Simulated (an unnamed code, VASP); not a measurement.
## NbP in VASP and in the unnamed code

INCAR

```
SYSTEM = NbP
PREC = Accurate ; ENCUT = 600
EDIFF = 1E-7 ; ISMEAR = 0
SIGMA = 0.1 ; LREAL = .FALSE.
LASPH = .TRUE. ; NELM = 80
ALGO = Fast ; ISIF = 3
LWAVE = .FALSE. ; LCHARG = .FALSE.
GGA = PE ; IBRION = 2
NSW = 100 ; EDIFFG = -0.01
```

Contents of KPOINTS:

```
regular mesh
0
G
  18 18 8
  0 0 0
```

POSCAR

```
NbP
1.0
    3.3144581000      0.0000000000      0.0000000000
   -1.6572290000      2.8704049000      0.0000000000
    0.0000000000      0.0000000000      6.7227340000
Nb P
2 2
Direct
    0.0000000000      0.0000000000      0.0000000000
    0.0000000000      0.0000000000      0.5000000000
    0.3333333000      0.6666667000      0.2500000000
    0.6666667000      0.3333333000      0.7500000000
```

Input for the unnamed code:

```yaml
crystal:
  lattice:
    - [3.3144581, 0.0, 0.0]
    - [-1.657229, 2.8704049, 0.0]
    - [0.0, 0.0, 6.722734]
  atoms:
    - { symbol: Nb, position: [0.0, 0.0, 0.0] }
    - { symbol: Nb, position: [0.0, 0.0, 0.5] }
    - { symbol: P, position: [0.3333333, 0.6666667, 0.25] }
    - { symbol: P, position: [0.6666667, 0.3333333, 0.75] }
basis:
  ecutwfc: 420
kpoints:
  mp_grid: { grid: [18, 18, 8] }
hamiltonian:
  xc: pbe
scf:
  occupations: { method: gaussian, width: 0.1 }
output:
  forces: true
  stress: true
  eigenvalues: true
  write_density: true
  write_potential: true
  elf: true
  volumetric_format: npy
relax:
  adjacent_minimum: "off"
  f_tol: 0.01
  max_steps: 80
  cell: { stress_tol: 0.05 }
```

Change from the starting cell: relaxed end of: species swapped into the ScTe type (P6_3/mmc, No. 194).

Alike in both runs: task relaxation of cell and atoms; functional PBE; k mesh 18 × 18 × 8; occupations gaussian, width 0.1 eV; no spin polarisation.

|  | VASP | unnamed code |
| --- | --- | --- |
| version | VASP 6.6.1 | unnamed code |
| potentials or method | VASP PAW PBE potentials, release 64 (Nb_sv, P) | scalar-relativistic, plane waves, PAW |
| plane-wave cutoff (eV) | 600 | 420 |
| valence electrons in the cell | 36 | 36 |

|  | VASP | unnamed code | unnamed code less VASP |
| --- | --- | --- | --- |
| gap on the k mesh at the Fermi level, each at its own relaxed structure (eV) | none | none | - |
| relaxed volume (Å³/atom) | 15.96 | 15.99 | +0.031 |
| relaxed length of the cell vector where the two differ most in proportion (Å) | 6.718 | 6.723 | +0.0046 |

A gap of «none» marks a metal or a gap that the smearing closes.

Cost of the runs:

|  | VASP | unnamed code |
| --- | --- | --- |
| wall time | not given | 30 s |
| run on | 1 core | 1 thread |
| processor | virtual AMD Turin | Arm Neoverse V1 |
| launch command | `mpirun -np 1 vasp_std > vasp.out` | `dft run input.yaml --threads 1 --pin off --max-ram 3072MiB --backend cpu --events-out ev --progress --plain --runs-dir out` |

Each run was timed once on a host shared with other jobs, which can slow it. The unnamed code's time covers its whole relaxation, of 2 steps. The unnamed code was a development build.
